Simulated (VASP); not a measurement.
# Mn2RuSe4 (I4/mmm) in VASP: notebook

The runs below take Mn2RuSe4 through single point, with PBE.

Everything below comes from runs of VASP 6.6.1. Logs are shortened: lines on timing, memory, paths and dates and some standing lists are left out, and cuts for length are marked.

## 1. The cell of the first run

It takes space group I4/mmm (No. 139, tetragonal). Conventional cell: a = 6.911 Å, b = 6.911 Å, c = 5.724 Å, α = 90.00°, β = 90.00°, γ = 90.00°. Mn (site symmetry -4m2) has 4 Se at 2.44 Å and 2 Mn at 2.86 Å within 3.2 Å. Ru (site symmetry 4/mmm) has 8 Se at 2.83 Å and 8 Mn at 3.74 Å within 3.8 Å. Se (site symmetry 2/m) has 2 Mn at 2.44 Å and 2 Ru at 2.83 Å and 2 Se at 2.86 Å within 3.2 Å.

The cell was generated, and may not be a known phase.

## 2. Single point, PBE, collinear spin, ferromagnetic start

INCAR reads:

```
PREC = Accurate ; ENCUT = 520
EDIFF = 1E-6 ; ISMEAR = 0
SIGMA = 0.15 ; LREAL = False
LASPH = True ; NELM = 150
ALGO = Normal ; ISIF = 2
LWAVE = False ; LCHARG = False
ISPIN = 2 ; MAGMOM = 4 4 1 0 0 0 0
LORBIT = 11 ; LMAXMIX = 4
GGA = PE ; NBANDS = 45
```

KPOINTS reads:

```
Automatic mesh
0
Gamma
  3 3 3
```

POSCAR reads:

```
Mn2RuSe4
1.0
   -3.4557111619      3.4557111619      2.8622049343
    3.4557111619     -3.4557111619      2.8622049343
    3.4557111619      3.4557111619     -2.8622049343
Mn Ru Se
2 1 4
Direct
    0.7500000000      0.2500000000      0.5000000000
    0.2500000000      0.7500000000      0.5000000000
    0.0000000000      0.0000000000      0.0000000000
    0.5000000000      0.5000000000      0.5000000000
    0.0000000000      0.0000000000      0.5000000000
    0.5000000000      0.0000000000      0.0000000000
    0.0000000000      0.5000000000      0.0000000000
```

Potentials or basis: VASP PAW PBE potentials, release 64 (Mn_pv, Ru_pv, Se).

Started as:

```console
$ cat potpaw_PBE.64/Mn_pv/POTCAR potpaw_PBE.64/Ru_pv/POTCAR potpaw_PBE.64/Se/POTCAR > POTCAR
$ mpirun -np 1 vasp_std > vasp.out
```

OUTCAR:

```text
PREC = Accurate
   ENCUT = 520
   EDIFF = 1E-6
   ISMEAR = 0
   LREAL = False
   LASPH = True
   NELM = 150
   ISIF = 2
   ISPIN = 2
   LORBIT = 11
   GGA = PE

 ion  position               nearest neighbor table
   1  0.750  0.250  0.500-   4 2.44   5 2.44   7 2.44   6 2.44   2 2.86   2 2.86
   2  0.250  0.750  0.500-   4 2.44   5 2.44   6 2.44   7 2.44   1 2.86   1 2.86
   3  0.000  0.000  0.000-   4 2.83   5 2.83   6 2.83   7 2.83   5 2.83   7 2.83   6 2.83   4 2.83

   4  0.500  0.500  0.500-   1 2.44   2 2.44   3 2.83   3 2.83
   5  0.000  0.000  0.500-   1 2.44   2 2.44   3 2.83   3 2.83
   6  0.500  0.000  0.000-   1 2.44   2 2.44   3 2.83   3 2.83
   7  0.000  0.500  0.000-   2 2.44   1 2.44   3 2.83   3 2.83

  LATTYP: Found a body centered tetragonal cell.
 ALAT       =     6.9114223238
 C/A-ratio  =     0.8282535201

  Lattice vectors:

 A1 = (  -3.4557111619,   3.4557111619,   2.8622049343)
 A2 = (   3.4557111619,  -3.4557111619,   2.8622049343)
 A3 = (   3.4557111619,   3.4557111619,  -2.8622049343)

Analysis of symmetry for initial positions (statically):
=====================================================================
 Subroutine PRICEL returns:
 Original cell was already a primitive cell.

 Routine SETGRP: Setting up the symmetry group for a
 body centered tetragonal supercell.

 Subroutine GETGRP returns: Found 16 space group operations
 (whereof 16 operations were pure point group operations)
 out of a pool of 16 trial point group operations.

The static configuration has the point symmetry D_4h.

Analysis of symmetry for dynamics (positions and initial velocities):
=====================================================================
 Subroutine PRICEL returns:
 Original cell was already a primitive cell.

 Routine SETGRP: Setting up the symmetry group for a
 body centered tetragonal supercell.

 Subroutine GETGRP returns: Found 16 space group operations
 (whereof 16 operations were pure point group operations)
 out of a pool of 16 trial point group operations.

The dynamic configuration has the point symmetry D_4h.

Analysis of structural, dynamic, and magnetic symmetry:
=====================================================================
 Subroutine PRICEL returns:
 Original cell was already a primitive cell.

 Routine SETGRP: Setting up the symmetry group for a
 body centered tetragonal supercell.

 Subroutine GETGRP returns: Found 16 space group operations
 (whereof 16 operations were pure point group operations)
 out of a pool of 16 trial point group operations.

The overall configuration has the point symmetry D_4h.

 Subroutine INISYM returns: Found 16 space group operations
 (whereof 16 operations are pure point group operations),
 and found     1 'primitive' translations

----------------------------------------------------------------------------------------

                                     Primitive cell

  volume of cell :     136.7211

  direct lattice vectors                    reciprocal lattice vectors
    -3.455711162  3.455711162  2.862204934     0.000000000  0.144688018  0.174690496
     3.455711162 -3.455711162  2.862204934     0.144688018  0.000000000  0.174690496
     3.455711162  3.455711162 -2.862204934     0.144688018  0.144688018  0.000000000

  length of vectors
     5.663576287  5.663576287  5.663576287     0.226828993  0.226828993  0.204619758

  position of ions in fractional coordinates (direct lattice)
     0.750000000  0.250000000  0.500000000
     0.250000000  0.750000000  0.500000000
     0.000000000  0.000000000  0.000000000
     0.500000000  0.500000000  0.500000000
     0.000000000  0.000000000  0.500000000
     0.500000000  1.000000000  0.000000000
     1.000000000  0.500000000  0.000000000

  ion indices of the primitive-cell ions
   primitive index   ion index
                 1           1
                 2           2
                 3           3
                 4           4
                 5           5
                 6           6
                 7           7

[... 34 lines left out ...]
   k-points           NKPTS =      6   k-points in BZ     NKDIM =      6   number of bands    NBANDS=     45
   number of dos      NEDOS =    301   number of ions     NIONS =      7
   total plane-waves  NPLWV =  74088
   dimension x,y,z NGX =    42 NGY =   42 NGZ =   42
   dimension x,y,z NGXF=    84 NGYF=   84 NGZF=   84
   ions per type =               2   1   4
   NGX,Y,Z   is equivalent  to a cutoff of  12.33, 12.33, 12.33 a.u.
   NGXF,Y,Z  is equivalent  to a cutoff of  24.66, 24.66, 24.66 a.u.
 SYSTEM =  unknown system
   PREC   = accura    normal or accurate (medium, high low for compatibility)
   ISTART =      0    job   : 0-new  1-cont  2-samecut
   ICHARG =      2    charge: 1-file 2-atom 10-const
   ISPIN  =      2    spin polarized calculation?
   LNONCOLLINEAR =      F non collinear calculations
   LSORBIT =      F    spin-orbit coupling
   LASPH  =      T    aspherical Exc in radial PAW
   ENCUT  =  520.0 eV  38.22 Ry    6.18 a.u.  10.53 10.53 10.53*2*pi/ulx,y,z
   NELM   =    150;   NELMIN=  2; NELMDL= -5     # of ELM steps
   EDIFF  = 0.1E-05   stopping-criterion for ELM
   LREAL  =      F    real-space projection
   EDIFFG = 0.1E-04   stopping-criterion for IOM
   NSW    =      0    number of steps for IOM
   IBRION =     -1    ionic relax: 0-MD 1-quasi-New 2-CG
   NFREE  =      0    steps in history (QN), initial steepest desc. (CG)
   ISIF   =      2    stress and relaxation
   ISYM   =      2    0-nonsym 1-usesym 2-fastsym
   POTIM  = 0.5000    time-step for ionic-motion
   TEBEG  =    0.0;   TEEND  =   0.0 temperature during run
   PSTRESS=    0.0 pullay stress
   NELECT =      64.0000    total number of electrons
   NUPDOWN=      -1.0000    fix difference up-down
   EMIN   =  10.00;   EMAX   =-10.00  energy-range for DOS
   EFERMI =   0.00;   METHOD = LEGACY
   ISMEAR =     0;   SIGMA  =   0.15  broadening in eV -4-tet -1-fermi 0-gaus
   EFERMI_NEDOS =   21; number of points for ismear=-14 and -15
   IALGO  =     38    algorithm
   IMIX   =      4    mixing-type and parameters
     AMIX     =   0.40;   BMIX     =  1.00
     AMIX_MAG =   1.60;   BMIX_MAG =  1.00
  volume/ion in A,a.u.               =      19.53       131.81
  Fermi-wavevector in a.u.,A,eV,Ry     =   1.271129  2.402086 21.983871  1.615769
  Thomas-Fermi vector in A             =   2.404079
   LORBIT       =     11    0 simple, 1 ext, 2 COOP (PROOUT), +10 PAW based schemes
   GGA     = PE    functional components
   LHFCALC =     F    Hartree Fock is set to
   AEXX    =    0.0000 exact exchange contribution
   IVDW    =     0    specifies the selected vdW correction
   LEPSILON=     F    determine dielectric tensor
   LRPA    =     F    only Hartree local field effects (RPA)
 spin polarized calculation
 Gauss-broadening in eV      SIGMA  =   0.15
  energy-cutoff  :      520.00
  volume of cell :      136.72
 maximum number of plane-waves:      3694
 NGX is ok and might be reduce to    42

 number of electron      64.0000029 magnetization       7.3100597

 Free energy of the ion-electron system (eV)
  ---------------------------------------------------
  ext. energy  EPLUGINS =         0.00000000
  ---------------------------------------------------
  free energy    TOTEN  =       -39.47810847 eV

  energy without entropy =      -39.43573265  energy(sigma->0) =      -39.45692056

 E-fermi :   5.8852     XC(G=0): -10.6321

 val. band max:        5.8238942251   @ k =  -0.3333   0.3333   0.3333
 cond. band min:       5.9273575876   @ k =   0.3333   0.3333  -0.0000
 fundamental gap:      0.1034633626
 Fermi energy:         5.8851890331

 spin component 1

 k-point     1 :       0.0000    0.0000    0.0000
  band No.  band energies     occupation
      1     -44.1242      1.00000
      2     -44.1242      1.00000
      3     -44.1160      1.00000
      4     -44.1160      1.00000
      5     -43.8378      1.00000
      6     -43.7515      1.00000
[... 271 lines left out ...]
     43      11.0403      0.00000
     44      11.0403      0.00000
 Fermi energy:         5.8851890331

 spin component 2

 k-point     1 :       0.0000    0.0000    0.0000
  band No.  band energies     occupation
      1     -40.3840      1.00000
      2     -40.3840      1.00000
      3     -40.3744      1.00000
      4     -40.3744      1.00000
      5     -40.2337      1.00000
      6     -40.1329      1.00000
[... 271 lines left out ...]
     43      11.5098      0.00000
     44      11.5098      0.00000
 [bands above 44 left out]

------------------------ aborting loop because EDIFF is reached ----------------------------------------

  FORCE on cell =-STRESS in cart. coord.  units (eV):
  Direction    XX          YY          ZZ          XY          YZ          ZX
  --------------------------------------------------------------------------------------
  -------------------------------------------------------------------------------------
  Total       -0.3134027     -0.3134027      0.4318536      0.0000000     -0.0000000      0.0000000
  in kB       -3.6726351     -3.6726351      5.0607108      0.0000000     -0.0000000      0.0000000
  external PRESSURE =      -0.7615198 kB  Pullay stress =       0.0000000 kB

 VOLUME and BASIS-vectors are now :
 -----------------------------------------------------------------------------
  energy-cutoff  :      520.00
  volume of cell :      136.72
      direct lattice vectors                 reciprocal lattice vectors
    -3.455711162  3.455711162  2.862204934     0.000000000  0.144688018  0.174690496
     3.455711162 -3.455711162  2.862204934     0.144688018  0.000000000  0.174690496
     3.455711162  3.455711162 -2.862204934     0.144688018  0.144688018  0.000000000

 POSITION                                       TOTAL-FORCE (eV/Angst)
 -----------------------------------------------------------------------------------
      0.00000      3.45571      1.43110         0.000000     -0.000000      0.000000
      3.45571      0.00000      1.43110         0.000000      0.000000      0.000000
      0.00000      0.00000      0.00000        -0.000000      0.000000     -0.000000
      1.72786      1.72786      1.43110        -0.000000      0.000000     -0.000000
      1.72786      1.72786     -1.43110        -0.000000      0.000000     -0.000000
     -1.72786      1.72786      1.43110        -0.000000      0.000000     -0.000000
      1.72786     -1.72786      1.43110        -0.000000      0.000000     -0.000000
 -----------------------------------------------------------------------------------
    total drift:                               -0.000000     -0.000000      0.000000

  FREE ENERGIE OF THE ION-ELECTRON SYSTEM (eV)
  ---------------------------------------------------
  free  energy   TOTEN  =       -39.4781084713 eV

  energy  without entropy=      -39.4357326481  energy(sigma->0) =      -39.45692056

 total charge

# of ion       s       p       d       tot
------------------------------------------
    1        0.286   6.214   5.073  11.573
    2        0.286   6.214   5.073  11.573
    3        0.204   6.086   6.084  12.374
    4        1.489   2.245   0.062   3.796
    5        1.489   2.245   0.062   3.796
    6        1.489   2.245   0.062   3.796
    7        1.489   2.245   0.062   3.796
--------------------------------------------------
tot          6.732  27.495  16.477  50.704

 magnetization (x)

# of ion       s       p       d       tot
------------------------------------------
    1        0.039   0.033   3.439   3.510
    2        0.039   0.033   3.439   3.510
    3        0.010   0.004   0.175   0.189
    4        0.001  -0.072   0.008  -0.063
    5        0.001  -0.072   0.008  -0.063
    6        0.001  -0.072   0.008  -0.063
    7        0.001  -0.072   0.008  -0.063
--------------------------------------------------
tot          0.092  -0.219   7.084   6.957
```

Wall time 67 s (1 thread of Intel Xeon 6975P-C (Granite Rapids), shared host); peak memory 0.33 GiB.

What came out:

```
Free energy                                           : -39.4781 eV
Pressure                                              : -0.1 GPa
Net moment                                            : 7.31 μB per cell
Site moments                                          : Mn +3.51; Ru +0.19; Se -0.06 μB
Valence electrons inside the program's atomic spheres : Mn 11.57; Ru 12.37; Se 3.80
```

Stress tensor (GPa, compression positive):
```
-0.37  0.00  0.00
 0.00 -0.37  0.00
 0.00  0.00  0.51
```

Levels at points of the mesh, in eV from the Fermi level:
Spin up:
| k point | band 34 | band 35 | band 36 | band 37 | band 38 | band 39 |
| --- | --- | --- | --- | --- | --- | --- |
| (0.00, 0.00, 0.00) | -0.62 | -0.58 | -0.09 | 0.15 | 0.40 | 0.85 |
Spin down:
```
           k point  band 24  band 25  band 26  band 27  band 28  band 29  band 30  band 31  band 32  band 33
(0.00, 0.00, 0.00)    -1.39    -0.89    -0.84    -0.50    -0.50     0.28     0.38     0.95     1.04     1.04
```

Caveat: the k points lie up to 0.48 Å⁻¹ apart; semilocal functionals often make such compounds metallic where correlation or magnetic order opens a gap, which also shifts bond lengths; the run started ferromagnetic, and an antiferromagnetic order may lie lower in energy. With open d or f shells a metallic result of PBE can be an artefact of self-interaction; +U or a hybrid may open a gap.

## 3. Single point, PBE, collinear spin, ferromagnetic start

This run uses another cell than the first one, of 21.20 Å³/atom.

INCAR reads:

```
ALGO = Normal ; EDIFF = 1E-6
ENCUT = 520 ; GGA = PE
ISIF = 2 ; ISMEAR = 0
ISPIN = 2 ; LASPH = True
LCHARG = False ; LMAXMIX = 4
LORBIT = 11 ; LREAL = False
LWAVE = False ; MAGMOM = 4 4 1 0 0 0 0
NBANDS = 45 ; NELM = 150
PREC = Accurate ; SIGMA = 0.15
```

KPOINTS reads:

```
k-points
0
Gamma
  3 3 3
```

POSCAR reads:

```
Mn2RuSe4
1.0
   -4.2981792962      4.2981792962      2.0082831941
    4.2981792962     -4.2981792962      2.0082831941
    4.2981792962      4.2981792962     -2.0082831941
Mn Ru Se
2 1 4
Direct
    0.5000000000      0.0000000000      0.5000000000
    0.0000000000      0.5000000000      0.5000000000
    0.0000000000      0.0000000000      0.0000000000
    0.5000000000      0.2737431010      0.7737431010
    0.5000000000      0.7262568990      0.2262568990
    0.2737431010      0.5000000000      0.7737431010
    0.7262568990      0.5000000000      0.2262568990
```

Potentials or basis: VASP PAW PBE potentials, release 64 (Mn_pv, Ru_pv, Se).

Started as:

```console
$ cat potpaw_PBE.64/Mn_pv/POTCAR potpaw_PBE.64/Ru_pv/POTCAR potpaw_PBE.64/Se/POTCAR > POTCAR
$ mpirun -np 1 vasp_std > vasp.out
```

Wall time 95 s (1 thread of Intel Xeon 6975P-C (Granite Rapids), shared host); peak memory 0.42 GiB.

The run converged. Its results:

```
Free energy                                           : -36.9175 eV
Pressure                                              : 0.8 GPa
Largest force                                         : 0.084 eV/Å
Net moment                                            : 4.96 μB per cell
Site moments                                          : Mn +1.95; Ru +0.74; Se -0.01 μB
Valence electrons inside the program's atomic spheres : Mn 12.03; Ru 12.31; Se 3.75
```

Forces in eV/Å, atoms in the order of the input:
```
Mn   0.000  0.000  0.000
Mn   0.000  0.000  0.000
Ru   0.000  0.000  0.000
Se   0.084  0.000  0.000
Se  -0.084  0.000  0.000
Se   0.000  0.084  0.000
Se   0.000 -0.084  0.000
```

Stress tensor (GPa, compression positive):
```
0.53 0.00 0.00
0.00 0.53 0.00
0.00 0.00 1.35
```

Levels at points of the mesh, in eV from the Fermi level:
Spin up:
```csv
k point,band 30,band 31,band 32,band 33,band 34,band 35,band 36,band 37,band 38,band 39
"(0.00, 0.00, 0.00)",-1.09,-0.33,0.22,0.22,0.22,1.08,1.08,1.38,1.38,2.04
```
Spin down:
```tsv
k point	band 27	band 28	band 29	band 30	band 31	band 32
(0.00, 0.00, 0.00)	-0.59	-0.02	0.24	0.24	0.44	0.56
```

Caveat: the k points lie up to 0.58 Å⁻¹ apart; atoms lie so close that the PAW spheres overlap strongly, which falsifies energies and pressures; semilocal functionals often make such compounds metallic where correlation or magnetic order opens a gap, which also shifts bond lengths; the run started ferromagnetic, and an antiferromagnetic order may lie lower in energy.
